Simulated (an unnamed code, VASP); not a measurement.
# Two plane-wave programs on TaAs

Contents of INCAR:

```
PREC     = Accurate       # precision mode
ENCUT    = 600            # plane-wave cutoff, eV
EDIFF    = 1E-6           # SCF threshold, eV
ISMEAR   = 0              # smearing method
SIGMA    = 0.1            # smearing width, eV
LREAL    = F              # projectors in reciprocal space
LASPH    = T              # aspherical terms in the spheres
NELM     = 60             # most SCF steps
ALGO     = Normal         # electronic algorithm
ISIF     = 3              # what is computed and relaxed
LWAVE    = F              # write WAVECAR
LCHARG   = F              # write CHGCAR
GGA      = PE             # functional
IBRION   = 2              # ionic algorithm
NSW      = 100            # ionic steps
EDIFFG   = -0.01          # ionic threshold
```

KPOINTS

```
regular mesh
0
Gamma
  20 20 12
```

File POSCAR:

```
TaAs
1.0
    2.7815108102      0.0000000000      0.0000000000
    0.0000000000      2.7815108102      0.0000000000
    0.0000000000      0.0000000000      5.2220268805
Ta As
1 1
Direct
    0.0000000000      0.0000000000      0.0000000000
    0.0000000000      0.0000000000      0.5000000000
```

Input for the unnamed code:

```yaml
crystal:
  lattice:
    - [2.7815108102, 0.0, 0.0]
    - [0.0, 2.7815108102, 0.0]
    - [0.0, 0.0, 5.2220268805]
  atoms:
    - { symbol: Ta, position: [0.0, 0.0, 0.0] }
    - { symbol: As, position: [0.0, 0.0, 0.5] }
basis:
  ecutwfc: 420
kpoints:
  mp_grid: { grid: [20, 20, 12] }
hamiltonian:
  xc: pbe
scf:
  occupations: { method: gaussian, width: 0.1 }
output:
  forces: true
  stress: true
  eigenvalues: true
relax:
  adjacent_minimum: "off"
  f_tol: 0.01
  max_steps: 80
  cell: { stress_tol: 0.05 }
```

Alike in both runs: task relaxation of cell and atoms; functional PBE; k mesh 20 × 20 × 12; occupations gaussian, width 0.1 eV; no spin polarisation.

```csv
,VASP,unnamed code
version,VASP 6.6.1,unnamed code
potentials or method,"VASP PAW PBE potentials, release 64 (Ta_pv, As)","scalar-relativistic, plane waves, PAW"
plane-wave cutoff (eV),600,420
valence electrons in the cell,16,28
```

|  | VASP | unnamed code | unnamed code less VASP |
| --- | --- | --- | --- |
| gap on the k mesh at the Fermi level, each at its own relaxed structure (eV) | none | none | - |
| relaxed volume (Å³/atom) | 20.51 | 20.48 | -0.023 |
| relaxed length of the cell vector where the two differ most in proportion (Å) | 5.154 | 5.150 | -0.0035 |

A gap of «none» marks a metal or a gap that the smearing closes. VASP's potentials hold 16 valence electrons a cell and the unnamed code's 28, so a difference there can come from the potentials and not from the codes.

Spin-orbit coupling is off throughout.

Cost of the runs:

- unnamed code: 107 s of wall time on 1 thread of an AMD EPYC 7B13 (Zen 3), started by `dft run input.yaml --threads 1 --pin off --max-ram 2560MiB --backend cpu --events-out ev --progress --plain --runs-dir out`.

Each run was timed once on a host shared with other jobs, which can slow it. The unnamed code's time covers its whole relaxation, of 6 steps. The unnamed code was a development build. These times show the scale of the cost.
